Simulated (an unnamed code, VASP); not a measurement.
## SnO2 in VASP and in the unnamed code

```
CELL_PARAMETERS angstrom
4.72899 0.00000 0.00000
0.00000 4.72901 0.00000
0.00000 0.00000 3.37461
ATOMIC_POSITIONS crystal
Sn 0.50000 0.50000 0.50000
Sn 0.00000 0.00000 0.00000
O 0.32122 0.32128 0.00000
O 0.82122 0.17872 0.50000
O 0.17878 0.82128 0.50000
O 0.67878 0.67872 0.00000
```

Alike in both runs: task single point; functional PBE; k mesh 6 × 6 × 8; occupations gaussian, width 0.05 eV; no spin polarisation.

|  | VASP | unnamed code |
| --- | --- | --- |
| version | VASP 6.6.1 | unnamed code |
| potentials or method | VASP PAW PBE potentials, release 64 (Sn_d, O) | scalar-relativistic, plane waves, PAW |
| plane-wave cutoff (eV) | 520 | 520 |
| valence electrons in the cell | 52 | 52 |

The unnamed code gave:

- gap on the k mesh at the Fermi level (eV): 0.58
- least direct gap on the mesh (eV): 0.58
- pressure (GPa): 1.2
- traceless stress, the component that is largest in VASP (GPa): -5.72
- rms of the force components (eV/Å): 0.989

**Question.** Estimate VASP's values.

**Answer.** gap on the k mesh at the Fermi level (eV): 0.57; least direct gap on the mesh (eV): 0.57; pressure (GPa): 1.9; traceless stress, the component that is largest in VASP (GPa): -5.33; rms of the force components (eV/Å): 1.003.

Atom by atom the forces differ by 0.014 eV/Å (rms over components).

How long it took:

|  | VASP | unnamed code |
| --- | --- | --- |
| wall time | not given | 3.8 s |
| run on | 1 core | 2 threads |
| processor | Intel Xeon 6975P-C (Granite Rapids) | AMD EPYC 9R45 (Zen 5) |
| launch command | `mpirun -np 1 vasp_std > vasp.out` | `dft run input.yaml --threads 2 --pin off --max-ram 4096MiB --backend cpu --events-out ev --progress --plain --runs-dir out` |

Each time is that of a single run on a shared host, so it is rough. A run may also have computed things that aren't shown. The unnamed code was a development build. These times show the scale of the cost.
